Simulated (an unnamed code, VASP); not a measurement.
## H4CO in VASP and in the unnamed code

POSCAR

```
H4CO
1.0
    8.0548320000      0.0000000000      0.0000000000
    0.0000000000      8.0548320000      0.0000000000
    0.0000000000      0.0000000000      8.0548320000
C O H
6 6 24
Direct
    0.3659322000      0.2406286000      0.6123907000
    0.4791726000      0.7007297000      0.2501940000
    0.8745192000      0.1927761000      0.8367246000
    0.5254791000      0.1339493000      0.1073344000
    0.8652119000      0.0957656000      0.3599803000
    0.0577432000      0.7220692000      0.4228264000
    0.4306808000      0.2157751000      0.4499176000
    0.3789050000      0.5764522000      0.3257528000
    0.7259672000      0.1638754000      0.7455947000
    0.6425797000      0.0066994000      0.0712440000
    0.7684477000     -0.0489001000      0.3297129000
   -0.0115591000      0.6505274000      0.2769273000
    0.2351195000      0.2713107000      0.5967904000
    0.5473519000      0.1882767000      0.4614859000
    0.3752076000      0.1286976000      0.6893620000
    0.4270727000      0.3436167000      0.6771551000
    0.4087837000      0.8159922000      0.2577238000
    0.4398224000      0.4727239000      0.3201297000
    0.5975951000      0.7180674000      0.3151143000
    0.5044896000      0.6740143000      0.1191044000
    0.9140113000      0.0723643000      0.8840333000
    0.6889667000      0.2700502000      0.7024672000
    0.9739870000      0.2433024000      0.7586706000
    0.8548610000      0.2764028000      0.9423621000
    0.4626715000      0.0965111000      0.2211339000
    0.6997828000      0.0380812000     -0.0299741000
    0.5851072000      0.2545106000      0.1285145000
    0.4322740000      0.1477518000      0.0090417000
    0.8190906000      0.1906306000      0.2753033000
    0.8079348000     -0.1348562000      0.4042410000
    0.8514875000      0.1413186000      0.4875566000
    0.9974576000      0.0756976000      0.3345343000
   -0.0300823000      0.6971933000      0.5226492000
    0.0652177000      0.6715585000      0.1865662000
    0.1775448000      0.6663741000      0.4557624000
    0.0735696000      0.8568505000      0.4117504000
```

File INCAR.step1:

```
SYSTEM = H4CO
PREC = Accurate
ENCUT = 520
ISMEAR = -1
SIGMA = 0.05
LREAL = Auto
LASPH = .True.
NELM = 80
GGA = PE
ALGO = Normal
EDIFF = 1E-4
LWAVE = .True.
LCHARG = .False.
```

Contents of INCAR.step2:

```
SYSTEM = H4CO
PREC = Accurate
ENCUT = 520
EDIFF = 1E-6
ISMEAR = -1
SIGMA = 0.05
LREAL = Auto
LASPH = .True.
NELM = 80
ALGO = Normal
ISIF = 2
LWAVE = .False.
LCHARG = .False.
METAGGA = R2SCAN
LMIXTAU = .True.
IVDW = 12
VDW_S6 = 1.0
VDW_S8 = 0.78981345
VDW_A1 = 0.49484001
VDW_A2 = 5.73083694
IBRION = 2
NSW = 35
EDIFFG = -0.3
ISTART = 1
```

File KPOINTS:

```
Automatic mesh
0
Gamma
  1 1 1
  0 0 0
```

Input for the unnamed code:

```yaml
crystal:
  lattice:
    - [8.054832, 0.0, 0.0]
    - [0.0, 8.054832, 0.0]
    - [0.0, 0.0, 8.054832]
  atoms:
    - { symbol: C, position: [0.3659322, 0.2406286, 0.6123907] }
    - { symbol: O, position: [0.4306808, 0.2157751, 0.4499176] }
    - { symbol: H, position: [0.2351195, 0.2713107, 0.5967904] }
    - { symbol: H, position: [0.5473519, 0.1882767, 0.4614859] }
    - { symbol: H, position: [0.3752076, 0.1286976, 0.689362] }
    - { symbol: H, position: [0.4270727, 0.3436167, 0.6771551] }
    - { symbol: C, position: [0.4791726, 0.7007297, 0.250194] }
    - { symbol: O, position: [0.378905, 0.5764522, 0.3257528] }
    - { symbol: H, position: [0.4087837, 0.8159922, 0.2577238] }
    - { symbol: H, position: [0.4398224, 0.4727239, 0.3201297] }
    - { symbol: H, position: [0.5975951, 0.7180674, 0.3151143] }
    - { symbol: H, position: [0.5044896, 0.6740143, 0.1191044] }
    - { symbol: C, position: [0.8745192, 0.1927761, 0.8367246] }
    - { symbol: O, position: [0.7259672, 0.1638754, 0.7455947] }
    - { symbol: H, position: [0.9140113, 0.0723643, 0.8840333] }
    - { symbol: H, position: [0.6889667, 0.2700502, 0.7024672] }
    - { symbol: H, position: [0.973987, 0.2433024, 0.7586706] }
    - { symbol: H, position: [0.854861, 0.2764028, 0.9423621] }
    - { symbol: C, position: [0.5254791, 0.1339493, 0.1073344] }
    - { symbol: O, position: [0.6425797, 0.0066994, 0.071244] }
    - { symbol: H, position: [0.4626715, 0.0965111, 0.2211339] }
    - { symbol: H, position: [0.6997828, 0.0380812, -0.0299741] }
    - { symbol: H, position: [0.5851072, 0.2545106, 0.1285145] }
    - { symbol: H, position: [0.432274, 0.1477518, 0.0090417] }
    - { symbol: C, position: [0.8652119, 0.0957656, 0.3599803] }
    - { symbol: O, position: [0.7684477, -0.0489001, 0.3297129] }
    - { symbol: H, position: [0.8190906, 0.1906306, 0.2753033] }
    - { symbol: H, position: [0.8079348, -0.1348562, 0.404241] }
    - { symbol: H, position: [0.8514875, 0.1413186, 0.4875566] }
    - { symbol: H, position: [0.9974576, 0.0756976, 0.3345343] }
    - { symbol: C, position: [0.0577432, 0.7220692, 0.4228264] }
    - { symbol: O, position: [-0.0115591, 0.6505274, 0.2769273] }
    - { symbol: H, position: [-0.0300823, 0.6971933, 0.5226492] }
    - { symbol: H, position: [0.0652177, 0.6715585, 0.1865662] }
    - { symbol: H, position: [0.1775448, 0.6663741, 0.4557624] }
    - { symbol: H, position: [0.0735696, 0.8568505, 0.4117504] }
basis:
  ecutwfc: 500.0
kpoints:
  mp_grid: { grid: [1, 1, 1] }
hamiltonian:
  xc: r2scan
  dispersion: d3bj
scf:
  occupations: { method: fermi_dirac, width: 0.05 }
  lower_state_search: "off"
relax:
  f_tol: 0.3
  max_steps: 15
  adjacent_minimum: "off"
output:
  write_density: true
  write_potential: true
  elf: true
  volumetric_format: npy
```

Alike in both runs: task relaxation of the atoms; functional r2SCAN; dispersion D3(BJ); k mesh 1 × 1 × 1; occupations fermi-dirac, width 0.05 eV; no spin polarisation.

```csv
,VASP,unnamed code
version,VASP 6.6.1,unnamed code
potentials or method,"VASP PAW PBE potentials, release 64 (C, O, H)","scalar-relativistic, plane waves, PAW"
plane-wave cutoff (eV),520,500
valence electrons in the cell,84,84
```

VASP gave:

| Quantity | Value |
| --- | --- |
| gap on the k mesh at the Fermi level, each at its own relaxed structure (eV) | 5.01 |

Problem. What did the unnamed code give for the same quantities?

Solution. gap on the k mesh at the Fermi level, each at its own relaxed structure (eV): 5.06.

VASP's potentials were made for PBE, not for r2SCAN. The unnamed code's warnings: dispersion damping borrowed, xc potential rough in thin density.

Cost of the runs:

- unnamed code: 7.3 min of wall time on 1 thread of an Intel Xeon Platinum 8259CL (Skylake/Cascade Lake), started by `dft run input.yaml --threads 1 --pin off --max-ram 3072MiB --backend cpu --events-out ev --progress --plain --runs-dir out`.

Each run was timed once on a host shared with other jobs, which can slow it. The unnamed code's time covers its whole relaxation, of 10 steps. The unnamed code was a development build.
